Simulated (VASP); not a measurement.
A run of VASP 6.6.1 is set up as follows.

Contents of INCAR:

```
SYSTEM = P
PREC = Accurate
ENCUT = 600
EDIFF = 1E-6
ISMEAR = 0
SIGMA = 0.1
LREAL = .False.
LASPH = .True.
NELM = 60
ALGO = Normal
ISIF = 3
LWAVE = .False.
LCHARG = .False.
GGA = PE
IBRION = 2
NSW = 100
EDIFFG = -0.01
```

The input KPOINTS:

```
Automatic mesh
0
Gamma
  15 15 6
  0 0 0
```

File POSCAR:

```
P
1.0
    3.8556153597      0.0000000000      0.0000000000
   -1.9278076799      3.3390608487      0.0000000000
    0.0000000000      0.0000000000      9.9568849053
P
4
Direct
    0.0000000000      0.0000000000      0.2500000000
    0.0000000000      0.0000000000      0.7500000000
    0.3333333333      0.6666666667      0.7500000000
    0.6666666667      0.3333333333      0.2500000000
```

Potentials or basis: VASP PAW PBE potentials, release 64 (P).

Run with:

```console
$ cat potpaw_PBE.64/P/POTCAR > POTCAR
$ mpirun -np 1 vasp_std > vasp.out
```

Task: Estimate the band gap on the k mesh.

Result: Zero (bands 10 and 11 overlap by 1.40 eV).

Task: What does it give for the relaxed cell?

Result: a = 3.993 Å, b = 3.993 Å, c = 4.917 Å, α = 90.00°, β = 90.00°, γ = 120.00°.

Final structure:
```xyz
4
Lattice="3.9928 0.0000 0.0000 -1.9964 3.4579 0.0000 0.0000 0.0000 4.9168" Properties=species:S:1:pos:R:3 pbc="T T T"
P     0.0000    0.0000    1.2292
P     0.0000    0.0000    3.6876
P     0.0000    2.3053    3.6876
P     1.9964    1.1526    1.2292
```

The PBE cell relaxation behind this (4 atoms in its input) took 83 min of wall time on one MPI rank of Intel Xeon 8259CL. The host was shared, so the time is rough.
